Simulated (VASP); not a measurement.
# In2Se3 in VASP: further runs

The runs below take In2Se3 through single point, with PBE+D3(BJ).

Program: VASP 6.6.1. These are calculated values, not measurements. Logs are shortened: lines on timing, memory, paths and dates and some standing lists are left out, and cuts for length are marked.

## 1. The cell of the first run

The cell holds a sheet with vacuum, 5 atoms: a = 4.070 Å, b = 4.070 Å, c = 20.750 Å, α = 90.00°, β = 90.00°, γ = 120.00°.

## 2. Single point, PBE+D3(BJ)

File INCAR:

```
PREC = Accurate
ENCUT = 400
EDIFF = 1E-6
ISMEAR = 0
SIGMA = 0.03
LREAL = False
LASPH = True
NELM = 120
ALGO = Normal
ISIF = 2
LWAVE = False
LCHARG = False
LDIPOL = True
IDIPOL = 3
DIPOL = 0.5 0.5 0.500
GGA = PE
IVDW = 12
NBANDS = 30
GGA_COMPAT = False
NELMDL = -8
```

File KPOINTS:

```
Automatic mesh
0
Gamma
  12 12 1
```

File POSCAR:

```
In2Se3
1.0
    4.0700000000      0.0000000000      0.0000000000
   -2.0350000000      3.5247233934      0.0000000000
    0.0000000000      0.0000000000     20.7500000000
Se In
3 2
Direct
    0.3333330000      0.6666670000      0.3373493976
    0.6666670000      0.3333330000      0.5132530120
    0.3333330000      0.6666670000      0.6626506024
    0.6666670000      0.3333330000      0.3903614458
    0.0000000000      0.0000000000      0.5951807229
```

Potentials or basis: VASP PAW PBE potentials, release 64 (Se, In_d).

The run is started by

```sh
$ cat potpaw_PBE.64/Se/POTCAR potpaw_PBE.64/In_d/POTCAR > POTCAR
$ mpirun -np 1 vasp_std > vasp.out
```

OUTCAR:

```text
PREC = Accurate
   ENCUT = 400
   EDIFF = 1E-6
   ISMEAR = 0
   LREAL = False
   LASPH = True
   NELM = 120
   ISIF = 2
   GGA = PE
   IVDW = 12
   NELMDL = -8
 IVDW          = 12

 ion  position               nearest neighbor table
   1  0.333  0.667  0.337-   4 2.59   4 2.59   4 2.59
   2  0.667  0.333  0.513-   4 2.55   5 2.90   5 2.90   5 2.90
   3  0.333  0.667  0.663-   5 2.74   5 2.74   5 2.74
   4  0.667  0.333  0.390-   2 2.55   1 2.59   1 2.59   1 2.59
   5  0.000  0.000  0.595-   3 2.74   3 2.74   3 2.74   2 2.90   2 2.90   2 2.90

  LATTYP: Found a hexagonal cell.
 ALAT       =     4.0700000000
 C/A-ratio  =     5.0982800983

  Lattice vectors:

 A1 = (   4.0700000000,   0.0000000000,   0.0000000000)
 A2 = (  -2.0350000000,   3.5247233934,   0.0000000000)
 A3 = (   0.0000000000,   0.0000000000,  20.7500000000)

Analysis of symmetry for initial positions (statically):
=====================================================================
 Subroutine PRICEL returns:
 Original cell was already a primitive cell.

 Routine SETGRP: Setting up the symmetry group for a
 hexagonal supercell.

 Subroutine GETGRP returns: Found  6 space group operations
 (whereof  6 operations were pure point group operations)
 out of a pool of 24 trial point group operations.

The static configuration has the point symmetry C_3v.

Analysis of symmetry for dynamics (positions and initial velocities):
=====================================================================
 Subroutine PRICEL returns:
 Original cell was already a primitive cell.

 Routine SETGRP: Setting up the symmetry group for a
 hexagonal supercell.

 Subroutine GETGRP returns: Found  6 space group operations
 (whereof  6 operations were pure point group operations)
 out of a pool of 24 trial point group operations.

The dynamic configuration has the point symmetry C_3v.

 Subroutine INISYM returns: Found  6 space group operations
 (whereof  6 operations are pure point group operations),
 and found     1 'primitive' translations

----------------------------------------------------------------------------------------

                                     Primitive cell

  volume of cell :     297.6717

  direct lattice vectors                    reciprocal lattice vectors
     4.070000000  0.000000000  0.000000000     0.245700246  0.141855103  0.000000000
    -2.035000000  3.524723393  0.000000000     0.000000000  0.283710206  0.000000000
     0.000000000  0.000000000 20.750000000     0.000000000  0.000000000  0.048192771

  length of vectors
     4.070000000  4.070000000 20.750000000     0.283710206  0.283710206  0.048192771

  position of ions in fractional coordinates (direct lattice)
     0.333333000  0.666667000  0.337349398
     0.666667000  0.333333000  0.513253012
     0.333333000  0.666667000  0.662650602
     0.666667000  0.333333000  0.390361446
     0.000000000  0.000000000  0.595180723

  ion indices of the primitive-cell ions
   primitive index   ion index
                 1           1
                 2           2
                 3           3
                 4           4
                 5           5

----------------------------------------------------------------------------------------

 KPOINTS: Automatic mesh

Automatic generation of k-mesh.
 Grid dimensions read from file:
 generate k-points for:   12   12    1

 Generating k-lattice:

  Cartesian coordinates                     Fractional coordinates (reciprocal lattice)
     0.020475020  0.011821259  0.000000000     0.083333333  0.000000000  0.000000000
     0.000000000  0.023642517  0.000000000     0.000000000  0.083333333  0.000000000
     0.000000000  0.000000000  0.048192771     0.000000000  0.000000000  1.000000000

  Length of vectors
     0.023642517  0.023642517  0.048192771

  Shift w.r.t. Gamma in fractional coordinates (k-lattice)
     0.000000000  0.000000000  0.000000000

 Subroutine IBZKPT returns following result:
 ===========================================

 Found     19 irreducible k-points:

 Following reciprocal coordinates:
            Coordinates               Weight
  0.000000  0.000000  0.000000      1.000000
  0.083333  0.000000  0.000000      6.000000
  0.166667  0.000000  0.000000      6.000000
  0.250000  0.000000  0.000000      6.000000
  0.333333  0.000000  0.000000      6.000000
  0.416667  0.000000  0.000000      6.000000
[... 11 lines left out ...]
  0.333333  0.250000  0.000000     12.000000
  0.333333  0.333333  0.000000      2.000000
   k-points           NKPTS =     19   k-points in BZ     NKDIM =     19   number of bands    NBANDS=     30
   number of dos      NEDOS =    301   number of ions     NIONS =      5
   total plane-waves  NPLWV = 109760
   dimension x,y,z NGX =    28 NGY =   28 NGZ =  140
   dimension x,y,z NGXF=    56 NGYF=   56 NGZF=  280
   ions per type =               3   2
   NGX,Y,Z   is equivalent  to a cutoff of  11.44, 11.44, 11.22 a.u.
   NGXF,Y,Z  is equivalent  to a cutoff of  22.87, 22.87, 22.43 a.u.
 SYSTEM =  unknown system
   PREC   = accura    normal or accurate (medium, high low for compatibility)
   ISTART =      0    job   : 0-new  1-cont  2-samecut
   ICHARG =      2    charge: 1-file 2-atom 10-const
   ISPIN  =      1    spin polarized calculation?
   LNONCOLLINEAR =      F non collinear calculations
   LSORBIT =      F    spin-orbit coupling
   LASPH  =      T    aspherical Exc in radial PAW
   ENCUT  =  400.0 eV  29.40 Ry    5.42 a.u.   6.64  6.64 33.84*2*pi/ulx,y,z
   NELM   =    120;   NELMIN=  2; NELMDL= -8     # of ELM steps
   EDIFF  = 0.1E-05   stopping-criterion for ELM
   LREAL  =      F    real-space projection
   EDIFFG = 0.1E-04   stopping-criterion for IOM
   NSW    =      0    number of steps for IOM
   IBRION =     -1    ionic relax: 0-MD 1-quasi-New 2-CG
   NFREE  =      0    steps in history (QN), initial steepest desc. (CG)
   ISIF   =      2    stress and relaxation
   ISYM   =      2    0-nonsym 1-usesym 2-fastsym
   POTIM  = 0.5000    time-step for ionic-motion
   TEBEG  =    0.0;   TEEND  =   0.0 temperature during run
   PSTRESS=    0.0 pullay stress
   NELECT =      44.0000    total number of electrons
   NUPDOWN=      -1.0000    fix difference up-down
   EMIN   =  10.00;   EMAX   =-10.00  energy-range for DOS
   EFERMI =   0.00;   METHOD = LEGACY
   ISMEAR =     0;   SIGMA  =   0.03  broadening in eV -4-tet -1-fermi 0-gaus
   EFERMI_NEDOS =   21; number of points for ismear=-14 and -15
   IALGO  =     38    algorithm
   IMIX   =      4    mixing-type and parameters
     AMIX     =   0.40;   BMIX     =  1.00
     AMIX_MAG =   1.60;   BMIX_MAG =  1.00
  volume/ion in A,a.u.               =      59.53       401.76
  Fermi-wavevector in a.u.,A,eV,Ry     =   0.865592  1.635732 10.194157  0.749249
  Thomas-Fermi vector in A             =   1.983858
   LORBIT       =      0    0 simple, 1 ext, 2 COOP (PROOUT), +10 PAW based schemes
   GGA     = PE    functional components
   LHFCALC =     F    Hartree Fock is set to
   AEXX    =    0.0000 exact exchange contribution
   IVDW    =    12    specifies the selected vdW correction
   LEPSILON=     F    determine dielectric tensor
   LRPA    =     F    only Hartree local field effects (RPA)
 non-spin polarized calculation
 Gauss-broadening in eV      SIGMA  =   0.03
  energy-cutoff  :      400.00
  volume of cell :      297.67
 maximum number of plane-waves:      5503
 NGX is ok and might be reduce to    28
   NGX = 13   NGY = 13   NGZ = 67

 number of electron      44.0000006 magnetization

 dipolmoment           0.000000      0.000000      0.129173 electrons x Angstroem

 Free energy of the ion-electron system (eV)
  ---------------------------------------------------
  ext. energy  EPLUGINS =         0.00000000
  ---------------------------------------------------
  free energy    TOTEN  =       -18.06766166 eV

  energy without entropy =      -18.06766166  energy(sigma->0) =      -18.06766166

 E-fermi :  -1.0067     XC(G=0):  -4.7229

 val. band max:       -1.1913476305   @ k =   0.0833   0.0000   0.0000
 cond. band min:      -0.8632226860   @ k =   0.0000   0.0000   0.0000
 fundamental gap:      0.3281249445
 Fermi energy:        -1.0067333819

 k-point     1 :       0.0000    0.0000    0.0000
  band No.  band energies     occupation
      1     -16.3766      2.00000
      2     -16.2483      2.00000
      3     -16.2483      2.00000
      4     -16.0993      2.00000
      5     -16.0993      2.00000
      6     -15.1338      2.00000
[... 22 lines left out ...]
     29       3.8078      0.00000
     30       4.4698      0.00000

 k-point     2 :       0.0833    0.0000    0.0000
  band No.  band energies     occupation
      1     -16.3939      2.00000
      2     -16.2548      2.00000
      3     -16.2437      2.00000
      4     -16.1041      2.00000
      5     -16.0992      2.00000
      6     -15.0617      2.00000
[... 22 lines left out ...]
     29       3.7024      0.00000
     30       4.3960      0.00000

 k-point     3 :       0.1667    0.0000    0.0000
  band No.  band energies     occupation
      1     -16.4453      2.00000
      2     -16.2604      2.00000
      3     -16.2317      2.00000
      4     -16.1134      2.00000
      5     -16.0986      2.00000
      6     -15.0603      2.00000
[... 22 lines left out ...]
     29       3.8139      0.00000
     30       4.5799      0.00000

 k-point     4 :       0.2500    0.0000    0.0000
  band No.  band energies     occupation
      1     -16.5125      2.00000
      2     -16.2570      2.00000
      3     -16.2163      2.00000
      4     -16.1223      2.00000
      5     -16.0966      2.00000
      6     -15.1268      2.00000
[... 451 lines left out ...]
     29       5.1468      0.00000
     30       5.5304      0.00000

 k-point    18 :       0.3333    0.2500    0.0000
  band No.  band energies     occupation
      1     -16.6304      2.00000
      2     -16.2412      2.00000
      3     -16.1994      2.00000
      4     -16.1222      2.00000
      5     -16.1022      2.00000
      6     -15.1812      2.00000
[... 22 lines left out ...]
     29       5.3501      0.00000
     30       5.6890      0.00000

 k-point    19 :       0.3333    0.3333    0.0000
  band No.  band energies     occupation
      1     -16.6345      2.00000
      2     -16.2399      2.00000
      3     -16.2005      2.00000
      4     -16.1160      2.00000
      5     -16.1088      2.00000
      6     -15.1612      2.00000
[... 22 lines left out ...]
     29       5.5671      0.00000
     30       5.8583      0.00000

------------------------ aborting loop because EDIFF is reached ----------------------------------------

 vacuum level on the upper side and lower side of the slab       (xc-potential included)         0.697        -0.929

 Edisp (eV)   -1.25055

 E8    (eV) :    -0.5833

  FORCE on cell =-STRESS in cart. coord.  units (eV):
  Direction    XX          YY          ZZ          XY          YZ          ZX
  --------------------------------------------------------------------------------------
  -------------------------------------------------------------------------------------
  Total       0.11937     0.11937    -0.59050     0.00000     0.00000     0.00000
  in kB       0.64248     0.64248    -3.17826     0.00000     0.00000     0.00000
  external pressure =       -0.63 kB  Pullay stress =        0.00 kB

 VOLUME and BASIS-vectors are now :
 -----------------------------------------------------------------------------
  energy-cutoff  :      400.00
  volume of cell :      297.67
      direct lattice vectors                 reciprocal lattice vectors
     4.070000000  0.000000000  0.000000000     0.245700246  0.141855103  0.000000000
    -2.035000000  3.524723393  0.000000000     0.000000000  0.283710206  0.000000000
     0.000000000  0.000000000 20.750000000     0.000000000  0.000000000  0.048192771

 POSITION                                       TOTAL-FORCE (eV/Angst)
 -----------------------------------------------------------------------------------
     -0.00000      2.34982      7.00000         0.000000      0.000000     -0.911117
      2.03500      1.17491     10.65000        -0.000000      0.000000      0.071498
     -0.00000      2.34982     13.75000         0.000000     -0.000000     -0.517738
      2.03500      1.17491      8.10000        -0.000000     -0.000000      1.071174
      0.00000      0.00000     12.35000         0.000000     -0.000000      0.286184
 -----------------------------------------------------------------------------------
    total drift:                               -0.000290      0.000168      0.001167

  FREE ENERGIE OF THE ION-ELECTRON SYSTEM (eV)
  ---------------------------------------------------
  free  energy   TOTEN  =       -19.3182144122 eV

  energy  without entropy=      -19.3182144122  energy(sigma->0) =      -19.31821441

 vacuum level on the upper side and lower side of the slab         5.106         3.395
```

It took 3.6 min on 1 thread of Intel Xeon (Emerald Rapids), shared host; peak memory 0.39 GiB.

What came out:

```yaml
Free_energy: -19.3182 eV
Largest_force: 1.071 eV/Å
Band_gap_on_the_k_mesh: 0.33 eV (least direct gap 0.35 eV)
Dispersion_energy_per_atom: -0.250 eV
```

Forces in eV/Å, atoms in the order of the input:
```
Se   0.000  0.000 -0.911
Se   0.000  0.000  0.071
Se   0.000  0.000 -0.518
In   0.000  0.000  1.071
In   0.000  0.000  0.286
```

Caveat: semilocal functionals underestimate gaps, and a narrow one can read as zero; spin-orbit coupling is left out, which moves the levels of the heavy elements.

## 3. Single point, PBE+D3(BJ)

This run uses another cell than the first one.

File INCAR:

```
  PREC = Accurate
  ENCUT = 400
  EDIFF = 1E-6
  ISMEAR = 0
  SIGMA = 0.03
  LREAL = False
  LASPH = True
  NELM = 120
  ALGO = Normal
  ISIF = 2
  LWAVE = False
  LCHARG = False
  LDIPOL = True
  IDIPOL = 3
  DIPOL = 0.5 0.5 0.278
  GGA = PE
  IVDW = 12
  NBANDS = 30
  GGA_COMPAT = False
  NELMDL = -8
```

File KPOINTS:

```
regular mesh
0
Gamma
  12 12 1
```

File POSCAR:

```
In2Se3
1.0
    4.0442888110      0.0000000000      0.0000000000
   -2.0221444055      3.5024568506      0.0000000000
    0.0000000000      0.0000000000     37.2999999992
Se In
3 2
Direct
    0.3333333333      0.6666666667      0.1851594555
    0.6666666667      0.3333333333      0.2867647479
    0.3333333333      0.6666666667      0.3674381048
    0.6666666667      0.3333333333      0.2190439077
    0.0000000000      0.0000000000      0.3316742131
```

Potentials or basis: VASP PAW PBE potentials, release 64 (Se, In_d).

The run is started by

```sh
$ cat potpaw_PBE.64/Se/POTCAR potpaw_PBE.64/In_d/POTCAR > POTCAR
$ mpirun -np 1 vasp_std > vasp.out
```

It took 6.8 min on 1 thread of Intel Xeon (Emerald Rapids), shared host; peak memory 0.55 GiB.

It converged, with:

```
Free energy                : -19.4149 eV
Largest force              : 0.016 eV/Å
Band gap on the k mesh     : 0.83 eV (least direct gap 0.91 eV)
Dispersion energy per atom : -0.253 eV
```

Forces in eV/Å, atoms in the order of the input:
```
Se   0.000  0.000 -0.016
Se   0.000  0.000  0.000
Se   0.000  0.000  0.007
In   0.000  0.000  0.006
In   0.000  0.000  0.003
```

Levels at points of the mesh, in eV from the valence-band top:
```
           k point  band 19  band 20  band 21  band 22  band 23  band 24  band 25  band 26
(0.00, 0.00, 0.00)    -0.38    -0.38    -0.07    -0.07     0.83     2.04     3.60     4.66
(0.50, 0.00, 0.00)    -1.99    -1.72    -0.73    -0.18     1.53     1.92     2.88     4.64
```

Caveat: spin-orbit coupling is left out, which moves the levels of the heavy elements.
